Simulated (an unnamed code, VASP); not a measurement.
Pd in VASP and in the unnamed code

Contents of INCAR:

```
SYSTEM = Pd
ALGO = Normal
EDIFF = 1E-6
EDIFFG = -0.002
ENCUT = 600
IBRION = 2
ISIF = 3
ISMEAR = 0
LASPH = .TRUE.
LCHARG = .FALSE.
LREAL = .FALSE.
LWAVE = .FALSE.
NELM = 80
NSW = 100
PREC = Accurate
SIGMA = 0.1
```

KPOINTS

```
k-points
0
G
  26 26 26
  0 0 0
```

The input POSCAR:

```
Pd
1.0
    0.0000000000      1.9225837208      1.9225837208
    1.9225837208      0.0000000000      1.9225837208
    1.9225837208      1.9225837208      0.0000000000
Pd
1
Direct
    0.0000000000      0.0000000000      0.0000000000
```

Input for the unnamed code:

```yaml
crystal:
  lattice:
    - [0.0, 1.9225837213, 1.9225837213]
    - [1.9225837213, 0.0, 1.9225837213]
    - [1.9225837213, 1.9225837213, 0.0]
  atoms:
    - { symbol: Pd, position: [0.0, 0.0, 0.0] }
basis:
  ecutwfc: 420
kpoints:
  mp_grid: { grid: [26, 26, 26] }
hamiltonian:
  xc: lda
  pseudopotentials: { kind: paw, paw: { folder: soft_1 } }
scf:
  occupations: { method: gaussian, width: 0.1 }
output:
  forces: true
  stress: true
  eigenvalues: true
  write_density: true
  write_potential: true
  elf: true
  volumetric_format: npy
relax:
  adjacent_minimum: "off"
  f_tol: 0.002
  max_steps: 80
  cell: { stress_tol: 0.02 }
```

Alike in both runs: task relaxation of cell and atoms; functional LDA; k mesh 26 × 26 × 26; occupations gaussian, width 0.1 eV; no spin polarisation.

|  | VASP | unnamed code |
| --- | --- | --- |
| version | VASP 6.6.1 | unnamed code |
| potentials or method | VASP PAW LDA potentials, release 64 (Pd), cutoff 600 eV | scalar-relativistic, plane waves, PAW |
| valence electrons in the cell | 10 | 18 |

```csv
,VASP,unnamed code,unnamed code less VASP
"gap on the k mesh at the Fermi level, each at its own relaxed structure (eV)",none,none,-
relaxed volume (Å³/atom),14.16,14.14,-0.019
relaxed cell length with the largest relative difference (Å),2.716,2.714,-0.0012
```

LDA's correlation is that of Perdew and Zunger in VASP and of Perdew and Wang (1992) in the unnamed code. A gap of «none» marks a metal or a gap that the smearing closes. VASP's potentials hold 10 valence electrons a cell and the unnamed code's 18, so a difference there can come from the potentials and not from the codes.

Run times:

|  | VASP | unnamed code |
| --- | --- | --- |
| wall time | not given | 3.4 s |
| run on | 1 core | 4 threads |
| processor | Intel Xeon 6975P-C (Granite Rapids) | Intel Xeon 6975P-C (Granite Rapids) |
| launch command | `mpirun -np 1 vasp_std > vasp.out` | `dft run input.yaml --threads 4 --pin off --max-ram 10240MiB --backend cpu --events-out ev --progress --plain --runs-dir out` |

Each run was timed once on a host shared with other jobs, which can slow it. The unnamed code's time covers its whole relaxation, of 4 steps. The unnamed code was a development build.
